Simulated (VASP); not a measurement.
Here is a VASP 6.6.1 calculation.

Contents of INCAR:

```
ALGO = Normal ; DIPOL = 0.5 0.5 0.500
EDIFF = 1E-6 ; ENCUT = 400
GGA = PE ; GGA_COMPAT = False
IDIPOL = 3 ; ISIF = 2
ISMEAR = 0 ; IVDW = 12
LASPH = True ; LCHARG = False
LDIPOL = True ; LREAL = False
LWAVE = False ; NBANDS = 18
NELM = 120 ; NELMDL = -8
PREC = Accurate ; SIGMA = 0.02
```

File KPOINTS:

```
k-points
0
Gamma
  9 9 1
```

The input POSCAR:

```
HfSeS
1.0
    3.4340000000      0.0000000000      0.0000000000
   -1.7170000000      2.9739312366      0.0000000000
    0.0000000000      0.0000000000     32.0000000000
Hf S Se
1 1 1
Direct
    0.0000000000      0.0000000000      0.5026027630
    0.3333333333      0.6666666667      0.5521988729
    0.3333333333      0.6666666667      0.4453863729
```

Potentials or basis: VASP PAW PBE potentials, release 64 (Hf_pv, S, Se).

Run with:

```console
$ cat potpaw_PBE.64/Hf_pv/POTCAR potpaw_PBE.64/S/POTCAR potpaw_PBE.64/Se/POTCAR > POTCAR
$ mpirun -np 1 vasp_std > vasp.out
```

What does it give for the largest force?

0.798 eV/Å.

Predict the band gap on the k mesh.

0.27 eV (least direct gap 0.69 eV).

Estimate the dispersion energy per atom.

-0.267 eV.

Forces in eV/Å, atoms in the order of the input:
```
Hf   0.000  0.000 -0.147
S    0.000  0.000 -0.651
Se   0.000  0.000  0.798
```

Caveat: semilocal functionals underestimate gaps, and a narrow one can read as zero; spin-orbit coupling is left out, which moves the levels of the heavy elements.

Cost: the PBE+D3(BJ) single point behind this (3 atoms in its input) took 1.7 min (wall time) on one MPI rank of Intel Xeon (Emerald Rapids). The host was shared with other jobs.
